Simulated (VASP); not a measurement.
# Mn (Pm-3m) in VASP: further runs

Runs on Mn. Level: PBE. Tasks: relaxation of cell and atoms, single point.

Everything below comes from runs of VASP 6.6.1. Logs are shortened: lines on timing, memory, paths and dates and some standing lists are left out, and cuts for length are marked.

**1. The cell of the first run**

It takes space group Pm-3m (No. 221, cubic). The conventional cell has a = 2.389 Å, b = 2.389 Å, c = 2.389 Å, α = 90.00°, β = 90.00°, γ = 90.00°. Mn (site symmetry m-3m) has 6 Mn at 2.39 Å within 3.2 Å.

This isn't the form of Mn at room conditions, which is a 58-atom cubic cell.

**2. Relaxation of cell and atoms, PBE, collinear spin, ferromagnetic start**

File INCAR:

```
SYSTEM = Mn
PREC     = Accurate       ! precision mode
ENCUT    = 500            ! plane-wave cutoff, eV
EDIFF    = 1E-7           ! SCF threshold, eV
ISMEAR   = 0              ! smearing method
SIGMA    = 0.1            ! smearing width, eV
LREAL    = .False.        ! projectors in reciprocal space
LASPH    = .True.         ! aspherical terms in the spheres
NELM     = 200            ! most SCF steps
ALGO     = Normal         ! electronic algorithm
ISIF     = 3              ! what is computed and relaxed
LWAVE    = .False.        ! write WAVECAR
LCHARG   = .False.        ! write CHGCAR
ISPIN    = 2              ! spin polarisation
MAGMOM   = 1.38           ! initial moments
LORBIT   = 11             ! projections on sites
LMAXMIX  = 4              ! l up to which the mixer works
GGA      = PE             ! functional
IBRION   = 2              ! ionic algorithm
NSW      = 90             ! ionic steps
EDIFFG   = -0.04          ! ionic threshold
GGA_COMPAT= .False.      
NELMIN   = 4
```

File KPOINTS:

```
regular mesh
0
Gamma
  8 8 8
  0 0 0
```

File POSCAR:

```
Mn
1.0
    2.3890424971      0.0000000000      0.0000000000
    0.0000000000      2.3890424971      0.0000000000
    0.0000000000      0.0000000000      2.3890424971
Mn
1
Direct
    0.0000000000      0.0000000000      0.0000000000
```

Potentials or basis: VASP PAW PBE potentials, release 64 (Mn_pv).

Command:

```
$ cat potpaw_PBE.64/Mn_pv/POTCAR > POTCAR
$ mpirun -np 1 vasp_std > vasp.out
```

OUTCAR:

```text
SYSTEM = Mn
   PREC = Accurate
   ENCUT = 500
   EDIFF = 1E-7
   ISMEAR = 0
   LREAL = .False.
   LASPH = .True.
   NELM = 200
   ISIF = 3
   ISPIN = 2
   LORBIT = 11
   GGA = PE
   IBRION = 2
   NSW = 90
   EDIFFG = -0.04
   NELMIN = 4

 ion  position               nearest neighbor table
   1  0.000  0.000  0.000-

  LATTYP: Found a simple cubic cell.
 ALAT       =     2.3890424971

  Lattice vectors:

 A1 = (   2.3890424971,   0.0000000000,   0.0000000000)
 A2 = (   0.0000000000,   2.3890424971,   0.0000000000)
 A3 = (   0.0000000000,   0.0000000000,   2.3890424971)

Analysis of symmetry for initial positions (statically):
=====================================================================
 Subroutine PRICEL returns:
 Original cell was already a primitive cell.

 Routine SETGRP: Setting up the symmetry group for a
 simple cubic supercell.

 Subroutine GETGRP returns: Found 48 space group operations
 (whereof 48 operations were pure point group operations)
 out of a pool of 48 trial point group operations.

The static configuration has the point symmetry O_h .

Analysis of symmetry for dynamics (positions and initial velocities):
=====================================================================
 Subroutine PRICEL returns:
 Original cell was already a primitive cell.

 Routine SETGRP: Setting up the symmetry group for a
 simple cubic supercell.

 Subroutine GETGRP returns: Found 48 space group operations
 (whereof 48 operations were pure point group operations)
 out of a pool of 48 trial point group operations.

The dynamic configuration has the point symmetry O_h .

Analysis of structural, dynamic, and magnetic symmetry:
=====================================================================
 Subroutine PRICEL returns:
 Original cell was already a primitive cell.

 Routine SETGRP: Setting up the symmetry group for a
 simple cubic supercell.

 Subroutine GETGRP returns: Found 48 space group operations
 (whereof 48 operations were pure point group operations)
 out of a pool of 48 trial point group operations.

The overall configuration has the point symmetry O_h .

 Subroutine INISYM returns: Found 48 space group operations
 (whereof 48 operations are pure point group operations),
 and found     1 'primitive' translations

----------------------------------------------------------------------------------------

                                     Primitive cell

  volume of cell :      13.6355

  direct lattice vectors                    reciprocal lattice vectors
     2.389042497  0.000000000  0.000000000     0.418577736  0.000000000  0.000000000
     0.000000000  2.389042497  0.000000000     0.000000000  0.418577736  0.000000000
     0.000000000  0.000000000  2.389042497     0.000000000  0.000000000  0.418577736

  length of vectors
     2.389042497  2.389042497  2.389042497     0.418577736  0.418577736  0.418577736

  position of ions in fractional coordinates (direct lattice)
     0.000000000  0.000000000  0.000000000

  ion indices of the primitive-cell ions
   primitive index   ion index
                 1           1

----------------------------------------------------------------------------------------

 KPOINTS: regular mesh

Automatic generation of k-mesh.
 Grid dimensions read from file:
 generate k-points for:    8    8    8

 Generating k-lattice:

  Cartesian coordinates                     Fractional coordinates (reciprocal lattice)
     0.052322217  0.000000000  0.000000000     0.125000000  0.000000000  0.000000000
     0.000000000  0.052322217  0.000000000     0.000000000  0.125000000  0.000000000
     0.000000000  0.000000000  0.052322217     0.000000000  0.000000000  0.125000000

  Length of vectors
     0.052322217  0.052322217  0.052322217

  Shift w.r.t. Gamma in fractional coordinates (k-lattice)
     0.000000000  0.000000000  0.000000000

 Subroutine IBZKPT returns following result:
 ===========================================

 Found     35 irreducible k-points:

 Following reciprocal coordinates:
            Coordinates               Weight
  0.000000  0.000000  0.000000      1.000000
  0.125000  0.000000  0.000000      6.000000
  0.250000  0.000000  0.000000      6.000000
  0.375000  0.000000  0.000000      6.000000
  0.500000  0.000000  0.000000      3.000000
  0.125000  0.125000  0.000000     12.000000
[... 16 lines left out ...]
  0.375000  0.375000  0.125000     24.000000
  0.500000  0.375000  0.125000     24.000000
 [... further k-points ...]
   k-points           NKPTS =     35   k-points in BZ     NKDIM =     35   number of bands    NBANDS=     11
   number of dos      NEDOS =    301   number of ions     NIONS =      1
   total plane-waves  NPLWV =   5832
   dimension x,y,z NGX =    18 NGY =   18 NGZ =   18
   dimension x,y,z NGXF=    36 NGYF=   36 NGZF=   36
   ions per type =               1
   NGX,Y,Z   is equivalent  to a cutoff of  12.53, 12.53, 12.53 a.u.
   NGXF,Y,Z  is equivalent  to a cutoff of  25.05, 25.05, 25.05 a.u.
 SYSTEM =  Mn
   PREC   = accura    normal or accurate (medium, high low for compatibility)
   ISTART =      0    job   : 0-new  1-cont  2-samecut
   ICHARG =      2    charge: 1-file 2-atom 10-const
   ISPIN  =      2    spin polarized calculation?
   LNONCOLLINEAR =      F non collinear calculations
   LSORBIT =      F    spin-orbit coupling
   LASPH  =      T    aspherical Exc in radial PAW
   ENCUT  =  500.0 eV  36.75 Ry    6.06 a.u.   4.36  4.36  4.36*2*pi/ulx,y,z
   NELM   =    200;   NELMIN=  4; NELMDL= -5     # of ELM steps
   EDIFF  = 0.1E-06   stopping-criterion for ELM
   LREAL  =      F    real-space projection
   EDIFFG = -.4E-01   stopping-criterion for IOM
   NSW    =     90    number of steps for IOM
   IBRION =      2    ionic relax: 0-MD 1-quasi-New 2-CG
   NFREE  =      1    steps in history (QN), initial steepest desc. (CG)
   ISIF   =      3    stress and relaxation
   ISYM   =      2    0-nonsym 1-usesym 2-fastsym
   POTIM  = 0.5000    time-step for ionic-motion
   TEBEG  =    0.0;   TEEND  =   0.0 temperature during run
   PSTRESS=    0.0 pullay stress
   NELECT =      13.0000    total number of electrons
   NUPDOWN=      -1.0000    fix difference up-down
   EMIN   =  10.00;   EMAX   =-10.00  energy-range for DOS
   EFERMI =   0.00;   METHOD = LEGACY
   ISMEAR =     0;   SIGMA  =   0.10  broadening in eV -4-tet -1-fermi 0-gaus
   EFERMI_NEDOS =   21; number of points for ismear=-14 and -15
   IALGO  =     38    algorithm
   IMIX   =      4    mixing-type and parameters
     AMIX     =   0.40;   BMIX     =  1.00
     AMIX_MAG =   1.60;   BMIX_MAG =  1.00
  volume/ion in A,a.u.               =      13.64        92.02
  Fermi-wavevector in a.u.,A,eV,Ry     =   1.611259  3.044838 35.322849  2.596156
  Thomas-Fermi vector in A             =   2.706678
   LORBIT       =     11    0 simple, 1 ext, 2 COOP (PROOUT), +10 PAW based schemes
   GGA     = PE    functional components
   LHFCALC =     F    Hartree Fock is set to
   AEXX    =    0.0000 exact exchange contribution
   IVDW    =     0    specifies the selected vdW correction
   LEPSILON=     F    determine dielectric tensor
   LRPA    =     F    only Hartree local field effects (RPA)
 conjugate gradient relaxation of ions
 spin polarized calculation
 Gauss-broadening in eV      SIGMA  =   0.10
  energy-cutoff  :      500.00
  volume of cell :       13.64
 maximum number of plane-waves:       360
 NGX is ok and might be reduce to    18
   NGX =  9   NGY =  9   NGZ =  9

--------------------------------------- Ionic step        1  -------------------------------------------

 number of electron      13.0000021 magnetization       1.2854470

 Free energy of the ion-electron system (eV)
  ---------------------------------------------------
  ext. energy  EPLUGINS =         0.00000000
  ---------------------------------------------------
  free energy    TOTEN  =        -7.97984830 eV

  energy without entropy =       -7.96901575  energy(sigma->0) =       -7.97443203

------------------------ aborting loop because EDIFF is reached ----------------------------------------

  FORCE on cell =-STRESS in cart. coord.  units (eV):
  Direction    XX          YY          ZZ          XY          YZ          ZX
  --------------------------------------------------------------------------------------
  -------------------------------------------------------------------------------------
  Total       -1.1793480     -1.1793480     -1.1793480      0.0000000      0.0000000     -0.0000000
  in kB     -138.5737381   -138.5737381   -138.5737381      0.0000000      0.0000000     -0.0000000
  external PRESSURE =    -138.5737381 kB  Pullay stress =       0.0000000 kB
[... 57 lines left out ...]
--------------------------------------- Ionic step        3  -------------------------------------------

 number of electron      13.0000024 magnetization      -0.0000009

 number of electron      13.0000024 magnetization       0.0000060

 Free energy of the ion-electron system (eV)
  ---------------------------------------------------
  ext. energy  EPLUGINS =         0.00000000
  ---------------------------------------------------
  free energy    TOTEN  =        -8.08381429 eV

  energy without entropy =       -8.07481192  energy(sigma->0) =       -8.07931310

 E-fermi :   9.4184     XC(G=0): -13.2966

 val. band max:        9.3990393219   @ k =   0.2500   0.2500   0.1250
 cond. band min:       9.4945473445   @ k =   0.5000   0.5000   0.2500
 fundamental gap:      0.0955080226
 Fermi energy:         9.4184367509

 spin component 1

 k-point     1 :       0.0000    0.0000    0.0000
  band No.  band energies     occupation
      1     -38.2599      1.00000
      2     -38.2599      1.00000
      3     -38.2599      1.00000
      4       1.4784      1.00000
      5       5.7956      1.00000
      6       5.7956      1.00000
      7      11.1191      0.00000
      8      11.1191      0.00000
      9      11.1191      0.00000
     10      29.8672      0.00000
     11      29.8672      0.00000
[... 309 lines left out ...]
 k-point    24 :       0.5000    0.3750    0.1250
  band No.  band energies     occupation
      1     -39.0112      1.00000
      2     -38.8761      1.00000
      3     -38.2397      1.00000
      4       5.0612      1.00000
      5       7.6514      1.00000
      6       8.7946      1.00000
      7       9.1050      1.00000
      8      11.2482      0.00000
      9      15.5646      0.00000
     10      16.5824      0.00000
     11      23.8271      0.00000

 [... further k-points ...]

 spin component 2

 k-point     1 :       0.0000    0.0000    0.0000
  band No.  band energies     occupation
      1     -38.2599      1.00000
      2     -38.2599      1.00000
      3     -38.2599      1.00000
      4       1.4784      1.00000
      5       5.7956      1.00000
      6       5.7956      1.00000
      7      11.1191      0.00000
      8      11.1191      0.00000
      9      11.1191      0.00000
     10      29.8672      0.00000
     11      29.8672      0.00000
[... 350 lines left out ...]
  FREE ENERGIE OF THE ION-ELECTRON SYSTEM (eV)
  ---------------------------------------------------
  free  energy   TOTEN  =        -8.0838142897 eV

  energy  without entropy=       -8.0748119196  energy(sigma->0) =       -8.07931310

 reached required accuracy - stopping structural energy minimisation

 total charge

# of ion       s       p       d       tot
------------------------------------------
    1        0.422   6.316   5.264  12.002

 magnetization (x)

# of ion       s       p       d       tot
------------------------------------------
    1        0.000   0.000   0.000   0.000
```

It took 12 s on 1 thread of Intel Xeon 6975P-C (Granite Rapids), shared host; peak memory 0.13 GiB.

Results:

```
Free energy                                           : -8.0838 eV
Relaxed volume                                        : 11.89 Å³/atom
Relaxed cell                                          : a = 2.282 Å, b = 2.282 Å, c = 2.282 Å, α = 90.00°, β = 90.00°, γ = 90.00°
Space group after relaxing (to 0.1 Å)                 : Pm-3m (No. 221)
Energy gained by relaxing                             : 104.0 meV/atom
Ionic steps                                           : 3
Pressure after relaxing                               : 0.5 GPa
Net moment                                            : 0.00 μB per cell
Valence electrons inside the program's atomic spheres : Mn 12.00
```

Step by step:
| step | energy change (eV) | largest force (eV/Å) | pressure (GPa) | volume (Å³) |
| --- | --- | --- | --- | --- |
| 1 | 0.0000 | 0.0000 | -13.86 | 13.64 |
| 2 | -0.0904 | 0.0000 | 9.53 | 11.44 |
| 3 | -0.1040 | 0.0000 | 0.46 | 11.89 |

Final structure:
```
Mn
1.0
     2.28219    0.00000    0.00000
     0.00000    2.28219    0.00000
     0.00000    0.00000    2.28219
Mn
1
Direct
  0.00000 0.00000 0.00000
```

**3. Single point, PBE**

This run uses another cell than the first one, of 11.90 Å³/atom.

File INCAR:

```
SYSTEM = Mn
  PREC = Accurate
  ENCUT = 500
  EDIFF = 1E-6
  ISMEAR = 0
  SIGMA = 0.1
  LREAL = .FALSE.
  LASPH = .TRUE.
  NELM = 120
  ALGO = Normal
  ISIF = 2
  LWAVE = .FALSE.
  LCHARG = .TRUE.
  GGA = PE
  LELF = .TRUE.
  LVHAR = .TRUE.
  NBANDS = 12
  GGA_COMPAT = .FALSE.
```

File KPOINTS:

```
Automatic mesh
0
G
  24 24 24
  0 0 0
```

File POSCAR:

```
Mn
1.0
    2.2829517406      0.0000000000      0.0000000000
    0.0000000000      2.2829517406      0.0000000000
    0.0000000000      0.0000000000      2.2829517406
Mn
1
Direct
    0.0000000000      0.0000000000      0.0000000000
```

Potentials or basis: VASP PAW PBE potentials, release 64 (Mn_pv).

Command:

```
$ cat potpaw_PBE.64/Mn_pv/POTCAR > POTCAR
$ mpirun -np 1 vasp_std > vasp.out
```

It took 17 s on 1 thread of Intel Xeon 6975P-C (Granite Rapids), shared host; peak memory 0.16 GiB.

The run converged. Its results:

| Property | Result |
| --- | --- |
| Free energy | -8.0628 eV |
| Pressure | 0.1 GPa |
| Band gap on the k mesh | zero (an odd number of electrons rules out a gap without spin polarisation) |

Levels at points of the mesh, in eV from the Fermi level:
| k point | band 2 | band 3 | band 4 | band 5 | band 6 | band 7 | band 8 | band 9 | band 10 | band 11 |
| --- | --- | --- | --- | --- | --- | --- | --- | --- | --- | --- |
| (0.00, 0.00, 0.00) | -47.72 | -47.72 | -7.99 | -3.67 | -3.67 | 1.66 | 1.66 | 1.66 | 20.38 | 20.38 |
| (0.50, 0.00, 0.00) | -47.64 | -47.64 | -3.62 | -2.95 | -1.04 | -0.16 | -0.16 | 1.82 | 6.63 | 22.44 |
| (0.50, 0.50, 0.00) | -48.47 | -47.57 | -4.91 | -2.26 | 0.23 | 0.23 | 2.87 | 6.07 | 6.07 | 12.72 |
| (0.50, 0.50, 0.50) | -48.36 | -48.36 | -3.38 | -3.38 | -3.38 | 2.97 | 2.97 | 11.97 | 14.11 | 14.11 |

Caveat: the run has no spin polarisation. Spin polarisation is off, so any magnetic state and its effect on volume and gap are missing.
